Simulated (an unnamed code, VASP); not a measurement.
# Ba in VASP and in the unnamed code

```
CELL_PARAMETERS angstrom
2.14047 -3.70840 0.00000
2.14047 3.70840 0.00000
0.00000 0.00000 3.89269
ATOMIC_POSITIONS crystal
Ba 0.00000 0.00000 0.00000
```

Alike in both runs: functional r2SCAN; k mesh 12 × 12 × 12; occupations gaussian, width 0.1 eV; no spin polarisation.

The unnamed code relaxed the structure, and its values are those at the end. VASP's run is a single point on that final structure, the one shown.

|  | VASP | unnamed code |
| --- | --- | --- |
| version | VASP 6.6.1 | unnamed code |
| potentials or method | VASP PAW PBE potentials, release 64 (Ba_sv) | scalar-relativistic, plane waves, PAW |
| plane-wave cutoff (eV) | 520 | 500 |
| valence electrons in the cell | 10 | 10 |

|  | VASP | unnamed code | unnamed code less VASP |
| --- | --- | --- | --- |
| gap on the k mesh at the Fermi level (eV) | none | none | - |
| pressure (GPa) | 0.1 | 0.0 | -0.12 |

VASP's potentials were made for PBE, not for r2SCAN. A gap of «none» marks a metal or a gap that the smearing closes.

Neither program's run includes spin-orbit coupling.

How long it took:

- unnamed code: 59 s of wall time on 1 thread (processor not recorded), started by `dft run input.yaml --threads 1 --pin off --max-ram 2560MiB --backend cpu --events-out ev --progress --plain --runs-dir out`.

Each run was timed once on a host shared with other jobs, which can slow it. The unnamed code's time covers its whole relaxation, of 2 steps. The unnamed code was a development build.
